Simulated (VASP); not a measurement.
**Sc3PIr4: single point with PBE**

Crystal: Sc3PIr4.

```
CELL_PARAMETERS angstrom
3.14070 0.00000 0.00000
0.00000 3.60568 0.00000
0.00000 0.00000 11.84506
ATOMIC_POSITIONS crystal
Sc 0.50000 0.00000 0.74074
Sc 0.50000 0.00000 0.00000
Sc 0.50000 0.00000 0.25926
P 0.00000 0.00000 0.50000
Ir 0.00000 0.50000 0.61957
Ir 0.00000 0.50000 0.87077
Ir 0.00000 0.50000 0.12923
Ir 0.00000 0.50000 0.38043
```

```
Program             : VASP 6.6.1
Task                : single point
Functional          : PBE
Potentials or basis : VASP PAW PBE potentials, release 64 (Sc_sv, P, Ir)
Cutoff              : 520 eV
k mesh              : 10 × 8 × 4
Occupations         : gaussian, width 0.1 eV
Spin                : no spin polarisation
```

The pressure is 0.4 GPa and the largest force is 0.057 eV/Å. The band gap on the k mesh is zero (bands 37 and 38 overlap by 1.78 eV).

Forces on the atoms (eV/Å):
```
Sc   0.000  0.000 -0.007
Sc   0.000  0.000  0.000
Sc   0.000  0.000  0.007
P    0.000  0.000  0.000
Ir   0.000  0.000  0.057
Ir   0.000  0.000  0.003
Ir   0.000  0.000 -0.003
Ir   0.000  0.000 -0.057
```

Stress tensor (GPa, compression positive):
```
0.25 0.00 0.00
0.00 0.45 0.00
0.00 0.00 0.52
```

Levels at points of the mesh, in eV from the Fermi level:
```csv
k point,band 33,band 34,band 35,band 36,band 37,band 38,band 39,band 40,band 41,band 42
"(0.00, 0.00, 0.00)",-1.38,-1.32,-1.01,-0.64,1.00,1.06,1.12,1.25,1.27,1.70
"(0.50, 0.00, 0.00)",-0.68,-0.67,-0.34,0.54,0.61,1.02,1.13,1.14,1.25,1.60
"(0.00, 0.50, 0.00)",-1.62,-1.22,-1.19,-0.81,-0.69,-0.38,0.22,0.35,0.65,1.53
"(0.50, 0.50, 0.00)",-0.65,-0.65,-0.51,-0.31,-0.21,-0.07,0.12,0.46,0.57,0.81
"(0.00, 0.00, 0.50)",-1.31,-1.05,-0.90,-0.85,0.77,0.88,1.16,1.24,1.61,1.95
"(0.50, 0.00, 0.50)",-1.19,-0.65,0.27,0.70,0.78,1.11,1.14,1.24,1.36,1.49
"(0.00, 0.50, 0.50)",-1.37,-0.96,-0.96,-0.89,-0.79,-0.78,-0.68,0.02,0.83,1.46
"(0.50, 0.50, 0.50)",-0.76,-0.73,-0.50,-0.41,-0.07,0.09,0.21,0.22,0.66,0.79
```

Wall time 5.6 min on 1 thread of Intel(R) Xeon(R) 6975P-C (Granite Rapids) (shared host), peak memory 0.57 GiB.

Caveat: spin-orbit coupling is left out, which moves the levels of the heavy elements.
